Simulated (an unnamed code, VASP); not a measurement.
# Ru in VASP and in the unnamed code

```
Ru
1.0
     2.68951    0.00000    0.00000
    -1.34475    2.32918    0.00000
     0.00000    0.00000    4.25193
Ru
2
Direct
  0.00000 0.00000 0.00000
  0.33333 0.66667 0.50000
```

Alike in both runs: task single point; functional PBEsol; k mesh 30 × 30 × 20; occupations gaussian, width 0.1 eV; no spin polarisation.

|  | VASP | unnamed code |
| --- | --- | --- |
| version | VASP 6.6.1 | unnamed code |
| potentials or method | VASP PAW PBE potentials, release 64 (Ru_pv) | scalar-relativistic, plane waves, PAW |
| plane-wave cutoff (eV) | 520 | 420 |
| valence electrons in the cell | 28 | 32 |

```tsv
	VASP	unnamed code	unnamed code less VASP
gap on the k mesh at the Fermi level (eV)	none	none	-
pressure (GPa)	0.0	0.0	+0.03
traceless stress, the component that is largest in VASP (GPa)	-0.65	-0.67	-0.020
```

VASP's potentials were made for PBE, not for PBEsol. A gap of «none» marks a metal or a gap that the smearing closes. VASP's potentials hold 28 valence electrons a cell and the unnamed code's 32, so a difference there can come from the potentials and not from the codes.

How long it took:

|  | VASP | unnamed code |
| --- | --- | --- |
| wall time | not given | 69 s |
| run on | 1 core | 1 thread |
| processor | Intel Xeon 6975P-C (Granite Rapids) | Intel Xeon at 2.5 GHz (Skylake/Cascade Lake) |
| launch command | `mpirun -np 1 vasp_std > vasp.out` | `dft run input.yaml --threads 1 --pin off --max-ram 2560MiB --backend cpu --events-out ev --progress --plain --runs-dir out` |

Each time is that of a single run on a host shared with other jobs, which can slow it. A run may also have computed things that aren't shown. The unnamed code was a development build.
